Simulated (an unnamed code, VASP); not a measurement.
**W4N in VASP and in the unnamed code**

```
W N
1.0
     4.74657    0.00000    0.00000
     0.00000    4.74657    0.00000
     0.00000    0.00000    4.74657
W N
4 1
Direct
  0.50000 0.50000 0.50000
  0.00000 0.50000 0.50000
  0.50000 0.00000 0.50000
  0.50000 0.50000 0.00000
  0.00000 0.00000 0.00000
```

Change from the starting cell: species swapped into the Mn4N type (Pm-3m, No. 221).

Alike in both runs: task relaxation of cell and atoms; functional PBE; k mesh 8 × 8 × 8; occupations gaussian, width 0.1 eV; no spin polarisation.

|  | VASP | unnamed code |
| --- | --- | --- |
| version | VASP 6.6.1 | unnamed code |
| potentials or method | VASP PAW PBE potentials, release 64 (W_sv, N) | scalar-relativistic, plane waves, PAW |
| plane-wave cutoff (eV) | 600 | 420 |
| valence electrons in the cell | 61 | 61 |

The unnamed code gave:

- gap on the k mesh at the Fermi level, each at its own relaxed structure (eV): none
- relaxed volume (Å³/atom): 21.27
- relaxed length of the cell vector where the two differ most in proportion (Å): 4.738

Problem. What did VASP give for the same quantities?

Solution. gap on the k mesh at the Fermi level, each at its own relaxed structure (eV): none; relaxed volume (Å³/atom): 21.42; relaxed length of the cell vector where the two differ most in proportion (Å): 4.749.

A gap of «none» marks a metal or a gap that the smearing closes.

Spin-orbit coupling is off throughout.

Cost of the runs:

|  | VASP | unnamed code |
| --- | --- | --- |
| wall time | not given | 14 s |
| run on | 1 core | 1 thread |
| processor | AMD EPYC 7R13 | Intel Xeon 6975P-C (Granite Rapids) |
| launch command | `mpirun -np 1 vasp_std > vasp.out` | `dft run input.yaml --threads 1 --pin off --max-ram 2560MiB --backend cpu --events-out ev --progress --plain --runs-dir out` |

Each run was timed once on a shared host, so it is rough. The unnamed code's time covers its whole relaxation, of 4 steps. The unnamed code was a development build.
